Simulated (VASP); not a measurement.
# Fe (P1) in VASP: single point with PBE

Aim: the single point of Fe with PBE.

Program: VASP 6.6.1. These are calculated values, not measurements. Logs are shortened: lines on timing, memory, paths and dates and some standing lists are left out, and cuts for length are marked.

## 1. The cell of the first run

The typed cell holds 16 atoms: a = 5.660 Å, b = 5.660 Å, c = 5.660 Å, α = 90.00°, β = 90.00°, γ = 90.00°.

## 2. Single point, PBE, collinear spin, ferromagnetic start

INCAR

```
PREC     = Accurate       # precision mode
ENCUT    = 450            # plane-wave cutoff, eV
EDIFF    = 1E-6           # SCF threshold, eV
ISMEAR   = -1             # smearing method
SIGMA    = 0.1            # smearing width, eV
LREAL    = False          # projectors in reciprocal space
LASPH    = True           # aspherical terms in the spheres
NELM     = 300            # most SCF steps
ALGO     = All            # electronic algorithm
ISIF     = 2              # what is computed and relaxed
LWAVE    = False          # write WAVECAR
LCHARG   = False          # write CHGCAR
ISPIN    = 2              # spin polarisation
MAGMOM   = 2.3 2.3 2.3 2.3 2.3 2.3 2.3 2.3 2.3 2.3 2.3 2.3 2.3 2.3 2.3 2.3 # initial moments
LORBIT   = 11             # projections on sites
LMAXMIX  = 4              # l up to which the mixer works
GGA      = PE             # functional
NBANDS   = 82             # bands
GGA_COMPAT= False        
ISEARCH  = 1            
KPAR     = 2
```

KPOINTS

```
regular mesh
0
Gamma
  2 2 2
```

POSCAR

```
Fe
1.0
    5.6600000000      0.0000000000      0.0000000000
    0.0000000000      5.6600000000      0.0000000000
    0.0000000000      0.0000000000      5.6600000000
Fe
16
Direct
    0.0007773852      0.0055477032      0.0026325088
    0.2614840989      0.2538339223      0.2572614841
   -0.0079151943     -0.0057597173      0.4927031802
    0.2524558304      0.2323674912      0.7380918728
   -0.0063604240      0.4965547703     -0.0112190813
    0.2369787986      0.7546466431      0.2508657244
    0.0146819788      0.5093286219      0.4966607774
    0.2537809187      0.7527738516      0.7500176678
    0.4881272085     -0.0008127208      0.0093109541
    0.7426501767      0.2637809187      0.2317844523
    0.5080742049      0.0034098940      0.5030388693
    0.7655830389      0.2565901060      0.7490459364
    0.4801413428      0.5000706714      0.0084628975
    0.7545406360      0.7369787986      0.2625265018
    0.5034805654      0.4927561837      0.5036219081
    0.7515194346      0.7479151943      0.7551590106
```

Potentials or basis: VASP PAW PBE potentials, release 64 (Fe).

Launch:

```console
$ cat potpaw_PBE.64/Fe/POTCAR > POTCAR
$ mpirun -np 4 vasp_std > vasp.out
```

OUTCAR:

```text
PREC = Accurate
   ENCUT = 450
   EDIFF = 1E-6
   ISMEAR = -1
   LREAL = False
   LASPH = True
   NELM = 300
   ISIF = 2
   ISPIN = 2
   LORBIT = 11
   GGA = PE

 ion  position               nearest neighbor table
   1  0.001  0.006  0.003-   6 2.40  12 2.42   4 2.43  10 2.44  16 2.47   8 2.48   2 2.50  14 2.53
                             9 2.76   3 2.77   5 2.78   5 2.88   3 2.89   9 2.90
   2  0.261  0.254  0.257-  13 2.34  15 2.38   9 2.39   7 2.42  11 2.43   1 2.50   3 2.50   5 2.55
                             4 2.72  10 2.73   6 2.83   6 2.84  10 2.94   4 2.94
   3  0.992  0.994  0.493-  14 2.37   6 2.37   4 2.43  12 2.44  16 2.45   8 2.49   2 2.50  10 2.55
                            11 2.74   7 2.75   1 2.77   1 2.89   7 2.92  11 2.92
   4  0.252  0.232  0.738-  11 2.35   9 2.42   3 2.43   1 2.43  15 2.44   7 2.48  13 2.51   5 2.53
                             8 2.72   2 2.72  12 2.76  12 2.91   2 2.94   8 2.95
   5  0.994  0.497  0.989-  12 2.31  10 2.38  16 2.38  14 2.47   8 2.47   6 2.50   4 2.53   2 2.55
                            13 2.76   1 2.78   7 2.79   7 2.88   1 2.88  13 2.91
   6  0.237  0.755  0.251-   7 2.33   3 2.37   1 2.40   9 2.41  13 2.42   5 2.50  11 2.52  15 2.55
                            14 2.73   8 2.83   2 2.83   8 2.84   2 2.84  14 2.93
   7  0.015  0.509  0.497-   6 2.33  14 2.36   8 2.41   2 2.42  12 2.46   4 2.48  16 2.49  10 2.56
                             3 2.75  15 2.77   5 2.79   5 2.88  15 2.90   3 2.92
   8  0.254  0.753  0.750-   7 2.41  13 2.41   9 2.42  11 2.46   5 2.47  15 2.47   1 2.48   3 2.49
                             4 2.72  16 2.82   6 2.83   6 2.84  16 2.84   4 2.95
   9  0.488  0.999  0.009-   2 2.39   6 2.41   8 2.42   4 2.42  10 2.43  16 2.51  14 2.56  12 2.60
                             1 2.76  11 2.80  13 2.83  13 2.84  11 2.87   1 2.90
  10  0.743  0.264  0.232-  13 2.37   5 2.38  15 2.42   9 2.43   1 2.44  11 2.51   3 2.55   7 2.56
                            14 2.68   2 2.73  12 2.74  12 2.93   2 2.94  14 2.99
  11  0.508  0.003  0.503-   4 2.35   2 2.43  16 2.45   8 2.46  14 2.46  12 2.47  10 2.51   6 2.52
                             3 2.74  15 2.77   9 2.80   9 2.87  15 2.89   3 2.92
  12  0.766  0.257  0.749-   5 2.31   1 2.42  15 2.43   3 2.44   7 2.46  11 2.47  13 2.58   9 2.60
                            10 2.74   4 2.76  16 2.78  16 2.88   4 2.91  10 2.93
  13  0.480  0.500  0.008-   2 2.34  10 2.37   8 2.41   6 2.42  14 2.51   4 2.51  16 2.53  12 2.58
                             5 2.76  15 2.81   9 2.83   9 2.84  15 2.86   5 2.91
  14  0.755  0.737  0.263-   7 2.36   3 2.37  15 2.41  11 2.46   5 2.47  13 2.51   1 2.53   9 2.56
                            10 2.68   6 2.73  16 2.79  16 2.87   6 2.93  10 2.99
  15  0.503  0.493  0.504-   2 2.38  14 2.41  10 2.42  12 2.43   4 2.44  16 2.47   8 2.47   6 2.55
                             7 2.77  11 2.77  13 2.81  13 2.86  11 2.89   7 2.90
  16  0.752  0.748  0.755-   5 2.38   3 2.45  11 2.45   1 2.47  15 2.47   7 2.49   9 2.51  13 2.53
                            12 2.78  14 2.79   8 2.82   8 2.84  14 2.87  12 2.88

  LATTYP: Found a simple cubic cell.
 ALAT       =     5.6600000000

  Lattice vectors:

 A1 = (   5.6600000000,   0.0000000000,   0.0000000000)
 A2 = (   0.0000000000,   5.6600000000,   0.0000000000)
 A3 = (   0.0000000000,   0.0000000000,   5.6600000000)

Analysis of symmetry for initial positions (statically):
=====================================================================
 Subroutine PRICEL returns:
 Original cell was already a primitive cell.

 Routine SETGRP: Setting up the symmetry group for a
 simple cubic supercell.

 Subroutine GETGRP returns: Found  1 space group operations
 (whereof  1 operations were pure point group operations)
 out of a pool of 48 trial point group operations.

The static configuration has the point symmetry C_1 .

Analysis of symmetry for dynamics (positions and initial velocities):
=====================================================================
 Subroutine PRICEL returns:
 Original cell was already a primitive cell.

 Routine SETGRP: Setting up the symmetry group for a
 simple cubic supercell.

 Subroutine GETGRP returns: Found  1 space group operations
 (whereof  1 operations were pure point group operations)
 out of a pool of 48 trial point group operations.

The dynamic configuration has the point symmetry C_1 .

Analysis of structural, dynamic, and magnetic symmetry:
=====================================================================
 Subroutine PRICEL returns:
 Original cell was already a primitive cell.

 Routine SETGRP: Setting up the symmetry group for a
 simple cubic supercell.

[... 99 lines left out ...]
   total plane-waves  NPLWV =  64000
   dimension x,y,z NGX =    40 NGY =   40 NGZ =   40
   dimension x,y,z NGXF=    80 NGYF=   80 NGZF=   80
   ions per type =              16
   NGX,Y,Z   is equivalent  to a cutoff of  11.75, 11.75, 11.75 a.u.
   NGXF,Y,Z  is equivalent  to a cutoff of  23.50, 23.50, 23.50 a.u.
 SYSTEM =  unknown system
   PREC   = accura    normal or accurate (medium, high low for compatibility)
   ISTART =      0    job   : 0-new  1-cont  2-samecut
   ICHARG =      2    charge: 1-file 2-atom 10-const
   ISPIN  =      2    spin polarized calculation?
   LNONCOLLINEAR =      F non collinear calculations
   LSORBIT =      F    spin-orbit coupling
   LASPH  =      T    aspherical Exc in radial PAW
   ENCUT  =  450.0 eV  33.07 Ry    5.75 a.u.   9.79  9.79  9.79*2*pi/ulx,y,z
   NELM   =    300;   NELMIN=  2; NELMDL= -5     # of ELM steps
   EDIFF  = 0.1E-05   stopping-criterion for ELM
   LREAL  =      F    real-space projection
[... 7 lines left out ...]
   TEBEG  =    0.0;   TEEND  =   0.0 temperature during run
   PSTRESS=    0.0 pullay stress
   NELECT =     128.0000    total number of electrons
   NUPDOWN=      -1.0000    fix difference up-down
   EMIN   =  10.00;   EMAX   =-10.00  energy-range for DOS
   EFERMI =   0.00;   METHOD = LEGACY
   ISMEAR =    -1;   SIGMA  =   0.10  broadening in eV -4-tet -1-fermi 0-gaus
   EFERMI_NEDOS =   21; number of points for ismear=-14 and -15
   IALGO  =     58    algorithm
   IMIX   =      4    mixing-type and parameters
     AMIX     =   0.40;   BMIX     =  1.00
     AMIX_MAG =   1.60;   BMIX_MAG =  1.00
  volume/ion in A,a.u.               =      11.33        76.48
  Fermi-wavevector in a.u.,A,eV,Ry     =   1.457678  2.754613 28.910018  2.124826
  Thomas-Fermi vector in A             =   2.574452
   LORBIT       =     11    0 simple, 1 ext, 2 COOP (PROOUT), +10 PAW based schemes
   GGA     = PE    functional components
   LHFCALC =     F    Hartree Fock is set to
   AEXX    =    0.0000 exact exchange contribution
   IVDW    =     0    specifies the selected vdW correction
   LEPSILON=     F    determine dielectric tensor
   LRPA    =     F    only Hartree local field effects (RPA)
 spin polarized calculation
  energy-cutoff  :      450.00
  volume of cell :      181.32
 maximum number of plane-waves:      3948
 NGX is ok and might be reduce to    40

 number of electron     127.9999998 magnetization      32.2149360

 Free energy of the ion-electron system (eV)
  ---------------------------------------------------
  ext. energy  EPLUGINS =         0.00000000
  ---------------------------------------------------
  free energy    TOTEN  =      -130.89417520 eV

  energy without entropy =     -130.53453241  energy(sigma->0) =     -130.71435380

 E-fermi :   6.1082     XC(G=0): -13.1179

 val. band max:        6.0950162869   @ k =   0.0000   0.0000   0.0000
 cond. band min:       6.1568063279   @ k =   0.0000   0.0000   0.0000
 fundamental gap:      0.0617900410
 Fermi energy:         6.1082080485

 spin component 1

 k-point     1 :       0.0000    0.0000    0.0000
  band No.  band energies     occupation
      1      -2.5754      1.00000
      2       0.9890      1.00000
      3       0.9954      1.00000
      4       1.0010      1.00000
      5       1.0024      1.00000
      6       1.0046      1.00000
[... 621 lines left out ...]
     75       5.5363      0.99673
     76       5.5436      0.99648
 Fermi energy:         6.1082080485

 spin component 2

 k-point     1 :       0.0000    0.0000    0.0000
  band No.  band energies     occupation
      1      -2.4434      1.00000
      2       1.7089      1.00000
      3       1.7238      1.00000
      4       1.7541      1.00000
      5       1.7664      1.00000
      6       1.8022      1.00000
[... 621 lines left out ...]
     75       7.6400      0.00000
     76       7.6558      0.00000
 [bands above 76 left out]

------------------------ aborting loop because EDIFF is reached ----------------------------------------

  FORCE on cell =-STRESS in cart. coord.  units (eV):
  Direction    XX          YY          ZZ          XY          YZ          ZX
  --------------------------------------------------------------------------------------
  -------------------------------------------------------------------------------------
  Total       -1.6401311     -1.3430874     -1.8197427      0.1721495     -0.0786388      0.1055678
  in kB      -14.4923849    -11.8676731    -16.0794528      1.5211326     -0.6948615      0.9328094
  external PRESSURE =     -14.1465036 kB  Pullay stress =       0.0000000 kB

 VOLUME and BASIS-vectors are now :
 -----------------------------------------------------------------------------
  energy-cutoff  :      450.00
  volume of cell :      181.32
      direct lattice vectors                 reciprocal lattice vectors
     5.660000000  0.000000000  0.000000000     0.176678445  0.000000000  0.000000000
     0.000000000  5.660000000  0.000000000     0.000000000  0.176678445  0.000000000
     0.000000000  0.000000000  5.660000000     0.000000000  0.000000000  0.176678445

 POSITION                                       TOTAL-FORCE (eV/Angst)
 -----------------------------------------------------------------------------------
      0.00440      0.03140      0.01490        -0.194702     -0.250549     -0.085167
      1.48000      1.43670      1.45610        -0.991080     -0.265716     -0.277245
      5.61520      5.62740      2.78870         0.292389      0.560952      0.231827
      1.42890      1.31520      4.17760        -0.112355      0.829940      0.576652
      5.62400      2.81050      5.59650         0.669488      0.287493      0.464908
      1.34130      4.27130      1.41990         0.720291     -0.123611     -0.024475
[... 8 lines left out ...]
      2.84970      2.78900      2.85050         0.009907      0.536042      0.167140
      4.25360      4.23320      4.27420        -0.313206      0.190727      0.056695
 -----------------------------------------------------------------------------------
    total drift:                               -0.003666     -0.000208      0.000164

  FREE ENERGIE OF THE ION-ELECTRON SYSTEM (eV)
  ---------------------------------------------------
  free  energy   TOTEN  =      -130.8941752044 eV

  energy  without entropy=     -130.5345433656  energy(sigma->0) =     -130.71435929

 total charge

# of ion       s       p       d       tot
------------------------------------------
    1        0.481   0.517   6.275   7.273
    2        0.495   0.536   6.300   7.331
    3        0.487   0.525   6.283   7.295
    4        0.488   0.526   6.285   7.299
    5        0.489   0.528   6.294   7.311
    6        0.493   0.533   6.297   7.324
[... 8 lines left out ...]
   15        0.487   0.526   6.287   7.300
   16        0.477   0.510   6.266   7.253
--------------------------------------------------
tot          7.777   8.370 100.535 116.682

 magnetization (x)

# of ion       s       p       d       tot
------------------------------------------
    1       -0.017  -0.055   2.120   2.047
    2       -0.017  -0.054   1.992   1.920
    3       -0.017  -0.054   2.097   2.026
    4       -0.017  -0.054   2.084   2.012
    5       -0.018  -0.055   2.052   1.980
    6       -0.017  -0.055   2.013   1.941
[... 8 lines left out ...]
   15       -0.017  -0.055   2.058   1.986
   16       -0.017  -0.056   2.165   2.092
--------------------------------------------------
tot         -0.276  -0.878  33.355  32.201
```

Run time: 13 min. Hardware: 4 MPI ranks of AMD EPYC 7R13 (Zen 3), shared host; peak memory 0.31 GiB.

What came out:

| Item | Value |
| --- | --- |
| Free energy | -130.8942 eV |
| Pressure | -1.4 GPa |
| Largest force | 1.264 eV/Å |
| Net moment | 32.21 μB per cell |
| Site moments | Fe +2.05, +1.92, +2.03, +2.01, +1.98, +1.94, +1.93, +2.04, +2.06, +1.99, +2.09 (each value once) μB |
| Valence electrons inside the program's atomic spheres | Fe 7.27, 7.33, 7.29, 7.30, 7.31, 7.32, 7.26, 7.28, 7.25 (each value once) |

Forces on the atoms (eV/Å):
```
Fe  -0.195 -0.251 -0.085
Fe  -0.991 -0.266 -0.277
Fe   0.292  0.561  0.232
Fe  -0.112  0.830  0.577
Fe   0.669  0.287  0.465
Fe   0.720 -0.124 -0.024
Fe  -0.516 -0.766  0.236
Fe  -0.149 -0.172 -0.026
Fe   0.809 -0.119 -0.391
Fe   0.494 -0.756  0.884
Fe   0.007 -0.407 -0.173
Fe  -0.857 -0.417 -0.196
Fe   0.711  0.207 -0.699
Fe  -0.580  0.665 -0.746
Fe   0.010  0.536  0.167
Fe  -0.313  0.191  0.057
```

Caveat: the k points lie up to 0.56 Å⁻¹ apart; the bands computed are all filled at some k points, so no gap is given; forces of over 1 eV/Å act on the atoms, so gaps and moduli don't describe the material at rest.
